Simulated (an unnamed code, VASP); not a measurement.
# One calculation of MgHgO2, two programs

```
CELL_PARAMETERS angstrom
3.31869 0.00000 0.00000
0.00000 3.31869 0.00000
0.00000 0.00000 4.93662
ATOMIC_POSITIONS crystal
Mg 0.00000 0.00000 0.00000
O 0.00000 0.50000 0.20232
O 0.50000 0.00000 0.79768
Hg 0.50000 0.50000 0.50000
```

Alike in both runs: task single point; functional r2SCAN; k mesh 6 × 6 × 4; occupations fermi-dirac, width 0.02 eV; no spin polarisation.

|  | VASP | unnamed code |
| --- | --- | --- |
| version | VASP 6.6.1 | unnamed code |
| potentials or method | VASP PAW PBE potentials, release 64 (Mg, O, Hg) | plane waves, PAW |
| plane-wave cutoff (eV) | 520 | 500 |
| valence electrons in the cell | 26 | 42 |

|  | VASP | unnamed code | unnamed code less VASP |
| --- | --- | --- | --- |
| pressure (GPa) | 8.7 | 7.9 | -0.84 |
| rms of the force components (eV/Å) | 0.119 | 0.051 | -0.0674 |

VASP's potentials were made for PBE, not for r2SCAN. VASP's potentials hold 26 valence electrons a cell and the unnamed code's 42, so a difference there can come from the potentials and not from the codes.

Spin-orbit coupling is off throughout.

Cost of the runs:

|  | VASP | unnamed code |
| --- | --- | --- |
| wall time | not given | 5.5 s |
| run on | 1 core | 2 threads |
| processor | Intel Xeon Platinum 8259CL (Skylake/Cascade Lake) | Arm Neoverse V1 |
| launch command | `mpirun -np 1 vasp_std > vasp.out` | `dft run input.yaml --threads 2 --pin off --max-ram 2764MiB --backend cpu --events-out ev --progress --plain --runs-dir out` |

Each time is that of a single run on a shared host, so it is rough. A run may also have computed things that aren't shown. The unnamed code was a development build.
